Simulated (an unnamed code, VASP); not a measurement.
Sr3HfBi: VASP beside the unnamed code

The input INCAR:

```
ALGO = Normal ; EDIFF = 1E-6
ENCUT = 500 ; GGA = PE
GGA_COMPAT = F ; ISIF = 2
ISMEAR = 0 ; LASPH = T
LCHARG = F ; LREAL = F
LWAVE = F ; NBANDS = 36
NELM = 120 ; PREC = Accurate
SIGMA = 0.1
```

File KPOINTS:

```
k-points
0
Gamma
  4 4 4
```

POSCAR

```
Sr3HfBi
1.0
    0.0000000000      4.4500075100      0.0000000000
   -7.0360796800      2.2250037600      0.0000000000
    0.0000000000      2.2250037600      7.0360796800
Sr Hf Bi
3 1 1
Direct
    0.0000000000      0.0000000000      0.0000000000
    0.2000000000      0.2000000000      0.4000000000
    0.4000000000      0.4000000000      0.8000000000
    0.6000000000      0.6000000000      0.2000000000
    0.8000000000      0.8000000000      0.6000000000
```

Input for the unnamed code:

```yaml
crystal:
  lattice:
    - [0.0, 4.45000751, 0.0]
    - [-7.03607968, 2.22500376, 0.0]
    - [0.0, 2.22500376, 7.03607968]
  atoms:
    - { symbol: Sr, position: [0.0, 0.0, 0.0] }
    - { symbol: Sr, position: [0.2, 0.2, 0.4] }
    - { symbol: Sr, position: [0.4, 0.4, 0.8] }
    - { symbol: Hf, position: [0.6, 0.6, 0.2] }
    - { symbol: Bi, position: [0.8, 0.8, 0.6] }
basis:
  ecutwfc: 420
kpoints:
  mp_grid: { grid: [4, 4, 4] }
hamiltonian:
  xc: pbe
scf:
  occupations: { method: gaussian, width: 0.1 }
  lower_state_search: "off"
output:
  forces: true
  stress: true
  eigenvalues: true
```

Alike in both runs: task single point; functional PBE; k mesh 4 × 4 × 4; occupations gaussian, width 0.1 eV; no spin polarisation.

|  | VASP | unnamed code |
| --- | --- | --- |
| version | VASP 6.6.1 | unnamed code |
| potentials or method | VASP PAW PBE potentials, release 64 (Sr_sv, Hf_pv, Bi_d) | scalar-relativistic, plane waves, PAW |
| plane-wave cutoff (eV) | 500 | 420 |
| valence electrons in the cell | 55 | 71 |

```csv
,VASP,unnamed code,unnamed code less VASP
gap on the k mesh at the Fermi level (eV),none,none,-
pressure (GPa),-3.7,-3.7,+0.01
"traceless stress, the component that is largest in VASP (GPa)",-0.78,-0.78,+0.006
rms of the force components (eV/Å),0.414,0.413,-0.0014
```

Atom by atom the forces differ by 0.002 eV/Å (rms over components). A gap of «none» marks a metal or a gap that the smearing closes. The functional is the same, so the differences come from potentials, cutoffs and numerics. VASP's potentials hold 55 valence electrons a cell and the unnamed code's 71, so a difference there can come from the potentials and not from the codes.

The k mesh is coarse, so the values compare programs but aren't converged. Spin-orbit coupling is off throughout.

Cost of the runs:

- unnamed code: 5 s of wall time on 4 threads of an Intel Xeon at 2.7 GHz, started by `dft run input.yaml --threads 4 --pin off --max-ram 8192MiB --backend cpu --events-out ev --progress --plain --runs-dir out`.

Each run was timed once on a host shared with other jobs, which can slow it. A run may also have computed things that aren't shown. The unnamed code was a development build. These times show the scale of the cost.
